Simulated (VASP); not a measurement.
ZnO2: single point with PBEsol

The system is ZnO2.

```
CELL_PARAMETERS angstrom
4.77974 0.29817 0.29817
0.29817 4.77974 0.29817
0.29817 0.29817 4.77974
ATOMIC_POSITIONS crystal
Zn 0.00000 0.50000 0.50000
Zn 0.50000 0.50000 0.00000
Zn 0.50000 0.00000 0.50000
Zn 0.00000 0.00000 0.00000
O 0.41246 0.08754 0.91246
O 0.08754 0.91246 0.41246
O 0.91246 0.41246 0.08754
O 0.58754 0.58754 0.58754
O 0.41246 0.41246 0.41246
O 0.08754 0.58754 0.91246
O 0.91246 0.08754 0.58754
O 0.58754 0.91246 0.08754
```

| Item | Value |
| --- | --- |
| Program | VASP 6.6.1 |
| Task | single point |
| Functional | PBEsol |
| Potentials or basis | VASP PAW PBE potentials, release 64 (Zn, O) |
| Cutoff | 600 eV |
| k mesh | 6 × 6 × 6 |
| Occupations | gaussian, width 0.05 eV |
| Spin | no spin polarisation |

```yaml
Pressure: 16.0 GPa
Largest_force: 2.361 eV/Å
Band_gap_on_the_k_mesh: zero (bands 48 and 49 overlap by 0.19 eV)
```

Forces in eV/Å, atoms in the order of the input:
```
Zn   0.000  0.000  0.000
Zn   0.000  0.000  0.000
Zn   0.000  0.000  0.000
Zn   0.000  0.000  0.000
O   -1.187  1.608 -1.257
O    1.608 -1.257 -1.187
O   -1.257 -1.187  1.608
O   -0.741 -0.741 -0.741
O    0.741  0.741  0.741
O    1.257  1.187 -1.608
O   -1.608  1.257  1.187
O    1.187 -1.608  1.257
```

Stress tensor (GPa, compression positive):
```
 16.04 -12.42 -12.42
-12.42  16.04 -12.42
-12.42 -12.42  16.04
```

Levels at points of the mesh, in eV from the Fermi level:
```csv
k point,band 46,band 47,band 48,band 49,band 50,band 51
"(0.00, 0.00, 0.00)",-0.51,0.06,0.06,0.24,2.80,4.33
"(0.50, 0.00, 0.00)",-1.25,-0.51,-0.05,0.10,3.07,3.60
"(0.50, 0.50, 0.00)",-1.46,-1.21,-1.14,0.29,3.51,3.54
"(0.50, 0.50, 0.50)",-2.08,-1.72,-1.72,0.77,3.99,4.90
```

It took 5.4 min on 1 thread of Oxide Virtual Turin-like Processor (shared host), peak memory 0.35 GiB.

Caveat: the cell stands under pressure; semilocal functionals underestimate gaps, and a narrow one can read as zero; the PAW data sets were made with another functional, which shifts forces and pressure a little.
